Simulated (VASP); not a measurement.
A run of VASP 6.6.1 is set up as follows.

The input INCAR:

```
SYSTEM = BaTiO3
ALGO = Normal
EDIFF = 1E-7
ENCUT = 520
GGA = PE
ISIF = 2
ISMEAR = 0
LASPH = .True.
LCHARG = .False.
LREAL = .False.
LWAVE = .False.
NBANDS = 28
NELM = 100
PREC = Accurate
SIGMA = 0.05
```

Contents of KPOINTS:

```
k-points
0
Gamma
  8 8 8
  0 0 0
```

File POSCAR:

```
BaTiO3
1.0
    4.0192318613      0.0000000000      0.0000000000
    0.0000000000      4.0192318613      0.0000000000
    0.0000000000      0.0000000000      4.0192813205
Ba Ti O
1 1 3
Direct
    0.0000000000      0.0000000000      0.0000000000
    0.5107735188      0.5107735188      0.5107733863
    0.5000000000      0.5000000000      0.0000000000
    0.5000000000      0.0000000000      0.5000000000
    0.0000000000      0.5000000000      0.5000000000
```

Potentials or basis: VASP PAW PBE potentials, release 64 (Ba_sv, Ti_sv, O).

The run is started by

```bash
$ cat potpaw_PBE.64/Ba_sv/POTCAR potpaw_PBE.64/Ti_sv/POTCAR potpaw_PBE.64/O/POTCAR > POTCAR
$ mpirun -np 1 vasp_std > vasp.out
```

(1) Estimate the band gap on the k mesh.

(2) Predict the largest force.

(3) Estimate the pressure.

## Answers

(1) 1.81 eV (least direct gap 2.01 eV).

(2) 0.251 eV/Å.

(3) 2.0 GPa.

Caveat: the cell differs from its parent crystal (atom 2 (Ti) moved +0.075 Å along Cartesian [1 1 1]); spin-orbit coupling is left out, which moves the levels of the heavy elements.

Cost: the PBE single point behind this (5 atoms in its input) needed 2.1 min of wall time on one MPI rank of Intel Xeon 6975P-C (Granite Rapids). The host was shared, so the time is rough.
